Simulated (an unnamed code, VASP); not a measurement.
# AlH8 in VASP and in the unnamed code

Contents of INCAR:

```
ALGO     = Normal         # electronic algorithm
EDIFF    = 1E-6           # SCF threshold, eV
EDIFFG   = -0.04          # ionic threshold
ENCUT    = 600            # plane-wave cutoff, eV
GGA      = PE             # functional
IBRION   = 2              # ionic algorithm
ISIF     = 3              # what is computed and relaxed
ISMEAR   = 0              # smearing method
LASPH    = T              # aspherical terms in the spheres
LCHARG   = F              # write CHGCAR
LREAL    = F              # projectors in reciprocal space
LWAVE    = F              # write WAVECAR
NELM     = 60             # most SCF steps
NSW      = 90             # ionic steps
PREC     = Accurate       # precision mode
SIGMA    = 0.1            # smearing width, eV
```

Contents of KPOINTS:

```
k-points
0
Gamma
  6 6 4
```

Contents of POSCAR:

```
AlH8
1.0
    4.1275370600      0.0000000000      0.0000000000
   -2.0637685300      3.5745519500      0.0000000000
    0.0000000000      0.0000000000      4.8303043800
Al H
1 8
Direct
    0.0000000000      0.0000000000      0.5000000000
    0.8216866000      0.1783134000      0.5000000000
    0.8216866000      0.6433732100      0.5000000000
    0.3566267900      0.1783134000      0.5000000000
    0.0000000000      0.0000000000      0.7604372600
    0.0000000000      0.0000000000      0.2395627400
    0.6666666700      0.3333333300      0.0000000000
    0.3333333300      0.6666666700      0.3893679300
    0.3333333300      0.6666666700      0.6106320700
```

Input for the unnamed code:

```yaml
crystal:
  lattice:
    - [4.12753706, 0.0, 0.0]
    - [-2.06376853, 3.57455195, 0.0]
    - [0.0, 0.0, 4.83030438]
  atoms:
    - { symbol: Al, position: [0.0, 0.0, 0.5] }
    - { symbol: H, position: [0.8216866, 0.1783134, 0.5] }
    - { symbol: H, position: [0.8216866, 0.64337321, 0.5] }
    - { symbol: H, position: [0.35662679, 0.1783134, 0.5] }
    - { symbol: H, position: [0.0, 0.0, 0.76043726] }
    - { symbol: H, position: [0.0, 0.0, 0.23956274] }
    - { symbol: H, position: [0.66666667, 0.33333333, 0.0] }
    - { symbol: H, position: [0.33333333, 0.66666667, 0.38936793] }
    - { symbol: H, position: [0.33333333, 0.66666667, 0.61063207] }
basis:
  ecutwfc: 420
kpoints:
  mp_grid: { grid: [6, 6, 4] }
hamiltonian:
  xc: pbe
scf:
  occupations: { method: gaussian, width: 0.1 }
  lower_state_search: "off"
output:
  forces: true
  stress: true
  eigenvalues: true
relax:
  adjacent_minimum: "off"
  f_tol: 0.04
  max_steps: 70
  cell: { stress_tol: 0.4 }
```

Alike in both runs: task relaxation of cell and atoms; functional PBE; k mesh 6 × 6 × 4; occupations gaussian, width 0.1 eV; no spin polarisation.

|  | VASP | unnamed code |
| --- | --- | --- |
| version | VASP 6.6.1 | unnamed code |
| potentials or method | VASP PAW PBE potentials, release 64 (Al, H), cutoff 600 eV | scalar-relativistic, plane waves, PAW |
| valence electrons in the cell | 11 | 11 |

|  | VASP | unnamed code | unnamed code less VASP |
| --- | --- | --- | --- |
| gap on the k mesh at the Fermi level, each at its own relaxed structure (eV) | none | none | - |
| relaxed volume (Å³/atom) | 14.87 | 18.29 | +3.423 |
| relaxed length of the cell vector where the two differ most in proportion (Å) | 5.479 | 5.919 | +0.4396 |

A gap of «none» marks a metal or a gap that the smearing closes. One of these differences is far larger than is usual between the two programs; its cause wasn't traced.

Noted on VASP's run: the volume moved by over 15 %.

Run times:

- unnamed code: 98 s of wall time on 1 thread of an Intel Xeon Platinum 8259CL (Skylake/Cascade Lake), started by `dft run input.yaml --threads 1 --pin off --max-ram 2048MiB --backend cpu --events-out ev --progress --plain --runs-dir out`.

Each run was timed once on a shared host, so it is rough. The unnamed code's time covers its whole relaxation, of 28 steps. The unnamed code was a development build.
